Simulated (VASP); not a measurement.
Cr: relaxation of cell and atoms with PBE

Crystal: Cr.

```
Cr
1.0
     0.00000    1.81380    1.81380
     1.81380    0.00000    1.81380
     1.81380    1.81380    0.00000
Cr
1
Direct
  0.00000 0.00000 0.00000
```

This isn't the form of Cr at room conditions, which is bcc.

```json
{
  "Program": "VASP 6.6.1",
  "Task": "relaxation of cell and atoms",
  "Functional": "PBE",
  "Potentials or basis": "VASP PAW PBE potentials, release 64 (Cr_pv)",
  "Cutoff": "600 eV",
  "k mesh": "26 × 26 × 26",
  "Occupations": "gaussian, width 0.1 eV",
  "Spin": "no spin polarisation",
  "Dipole correction": "no",
  "Further INCAR settings": "ALGO = Normal; EDIFF = 1e-06; IBRION = 2; EDIFFG = -0.01; NSW = 100; ISIF = 3"
}
```

```yaml
Relaxed_volume: 11.85 Å³/atom
Relaxed_cell: a = 2.559 Å, b = 2.559 Å, c = 2.559 Å, α = 60.00°, β = 60.00°, γ = 60.00°
Space_group_after_relaxing_to_0.1_Å: Fm-3m (No. 225)
Energy_gained_by_relaxing: 0.4 meV/atom
Ionic_steps: 3
Pressure_after_relaxing: 0.1 GPa
Band_gap_on_the_k_mesh: zero (bands 6 and 7 overlap by 2.93 eV)
```

The path:
```tsv
step	energy change (eV)	largest force (eV/Å)	pressure (GPa)	volume (Å³)
1	0.0000	0.0000	-1.57	11.93
2	0.0005	0.0000	2.50	11.73
3	-0.0004	0.0000	0.10	11.85
```

Final structure:
```cif
data_structure
_symmetry_space_group_name_H-M 'P 1'
_symmetry_Int_Tables_number 1
_cell_length_a 2.5594
_cell_length_b 2.5594
_cell_length_c 2.5594
_cell_angle_alpha 60.000
_cell_angle_beta 60.000
_cell_angle_gamma 60.000
_cell_volume 11.85
loop_
_atom_site_label
_atom_site_type_symbol
_atom_site_fract_x
_atom_site_fract_y
_atom_site_fract_z
_atom_site_occupancy
Cr1 Cr 0.00000 0.00000 0.00000 1
```

Levels at points of the mesh, in eV from the Fermi level:
```
           k point  band 3  band 4  band 5  band 6  band 7  band 8  band 9  band 10
(0.00, 0.00, 0.00)  -42.36   -7.50   -0.42   -0.42   -0.42    1.34    1.34     7.53
(0.50, 0.00, 0.00)  -42.47   -3.90   -0.54   -0.54    0.84    2.54    2.54     7.52
(0.50, 0.50, 0.00)  -42.66   -4.11   -3.27    2.51    2.85    2.85    3.72     7.53
```

Run time: 2.7 min on 1 thread of Intel Xeon 8259CL, on a shared host, peak memory 0.2 GiB.

Caveat: the run has no spin polarisation. Spin polarisation is off, so any magnetic state and its effect on volume and gap are missing.
